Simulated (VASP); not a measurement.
Ba8Ti8O23 (a cell with a defect), 39 atoms in the cell. The cell holds a defect, 39 atoms: a = 7.940 Å, b = 7.940 Å, c = 7.940 Å, α = 90.00°, β = 90.00°, γ = 90.00°. 

```yaml
Program: VASP 6.6.1
Task: single point
Functional: PBEsol
Potentials_or_basis: VASP PAW PBE potentials, release 64 (Ba_sv, Ti_sv, O)
Cutoff: 520 eV
k_mesh: 2 × 2 × 2, shifted
Occupations: gaussian, width 0.02 eV
Spin: no spin polarisation
Dipole_correction: no
Charge: 2
Further_INCAR_settings: LREAL = Auto; ALGO = Normal; EDIFF = 1e-06; NBANDS = 182; NELECT = 312.0
```

Potentials or basis: VASP PAW PBE potentials, release 64 (Ba_sv, Ti_sv, O).

The run is started by

```bash
$ cat potpaw_PBE.64/Ba_sv/POTCAR potpaw_PBE.64/Ti_sv/POTCAR potpaw_PBE.64/O/POTCAR > POTCAR
$ mpirun -np 1 vasp_std > vasp.out
```

Hardware: 1 thread of Intel Xeon 8259CL, on a shared host.

Problem. Estimate the wall time of this run.

Solution. Wall time 11 min on 1 thread of Intel Xeon 8259CL, on a shared host, peak memory 0.52 GiB. Counts: scf iterations 19, k points 1.
